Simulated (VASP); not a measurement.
SiSO: relaxation of cell and atoms with PBE

System: SiSO, a slab with vacuum.

```
Si O S
1.0
     2.53448    0.00000    0.00000
    -1.26724    2.19493    0.00000
     0.00000    0.00000   18.00000
Si O S
1 1 1
Direct
  0.33333 0.66667 0.50000
  0.66667 0.33333 0.56874
  0.66667 0.33333 0.43126
```

| Quantity | Value |
| --- | --- |
| Program | VASP 6.6.1 |
| Task | relaxation of cell and atoms |
| Functional | PBE |
| Potentials or basis | VASP PAW PBE potentials, release 64 (Si, O, S) |
| Cutoff | 700 eV |
| k mesh | 12 × 12 × 1 |
| Occupations | fermi-dirac, width 0.02 eV |
| Spin | no spin polarisation |
| Dipole correction | yes |
| Further INCAR settings | ALGO = Normal; EDIFF = 1e-07; NELMDL = -8; IBRION = 2; EDIFFG = -0.005; NSW = 80; ISIF = 3 |

```json
{
 "Relaxed cell": "a = 2.954 Å, b = 2.954 Å, c = 18.000 Å, α = 90.00°, β = 90.00°, γ = 120.00°",
 "Space group after relaxing (to 0.1 Å)": "P3m1 (No. 156)",
 "Energy gained by relaxing": "1528.4 meV/atom",
 "Ionic steps": "16",
 "Largest force after relaxing": "0.003 eV/Å",
 "Band gap on the k mesh": "zero (filled and empty bands touch)"
}
```

Forces in eV/Å, atoms in the order of the input:
```
Si   0.000  0.000  0.001
O    0.000  0.000 -0.003
S    0.000  0.000  0.002
```

Step by step:
| step | energy change (eV) | largest force (eV/Å) | pressure (GPa) | volume (Å³) |
| --- | --- | --- | --- | --- |
| 1 | 0.0000 | 15.3566 | 29.40 | 100.13 |
| 2 | -1.5393 | 1.3319 | -3.64 | 186.38 |
| 3 | -2.1821 | 1.8631 | -3.17 | 172.56 |
| 4 | -2.7086 | 2.4780 | -2.76 | 161.83 |
| 5 | -4.2820 | 2.3076 | 0.42 | 129.14 |
| 6 | -3.8218 | 2.6887 | 8.87 | 114.18 |
| 7 | -4.3334 | 1.6747 | 1.42 | 126.29 |
| 8 | -4.3405 | 1.4092 | 1.91 | 125.07 |
| 9 | -4.4897 | 1.0931 | -0.67 | 132.38 |
| 10 | -4.4900 | 1.1324 | -0.73 | 132.62 |
| 11 | -4.5696 | 0.6833 | -0.82 | 136.96 |
| 12 | -4.5712 | 0.6518 | -0.83 | 137.44 |
| 13 | -4.5843 | 0.1901 | 0.11 | 135.80 |
| 14 | -4.5850 | 0.0952 | -0.08 | 136.10 |
| 15 | -4.5851 | 0.0599 | 0.03 | 135.97 |
| 16 | -4.5852 | 0.0031 | -0.01 | 136.02 |

Final structure:
```
CELL_PARAMETERS angstrom
2.95390 0.00000 0.00000
-1.47695 2.55815 0.00000
0.00000 0.00000 18.00000
ATOMIC_POSITIONS crystal
Si 0.33333 0.66667 0.50876
O 0.66667 0.33333 0.56585
S 0.66667 0.33333 0.42539
```

Levels at points of the mesh, in eV from the Fermi level:
```
           k point  band 4  band 5  band 6  band 7  band 8  band 9  band 10  band 11  band 12
(0.00, 0.00, 0.00)   -4.74   -4.74   -3.66   -0.22    0.00    0.00     3.93     5.12     5.16
(0.50, 0.00, 0.00)   -7.51   -6.20   -5.81   -2.23   -2.14    0.47     1.02     4.72     6.44
```

It took 11 min on 1 thread of Intel(R) Xeon(R) Platinum 8375C CPU @ 2.90GHz (Ice Lake) (shared host), peak memory 0.32 GiB.

Caveat: the volume moved by over 15 % at a fixed basis, so the end points are rough; the relaxation moved the vacuum too, so the length across it says nothing of the material.
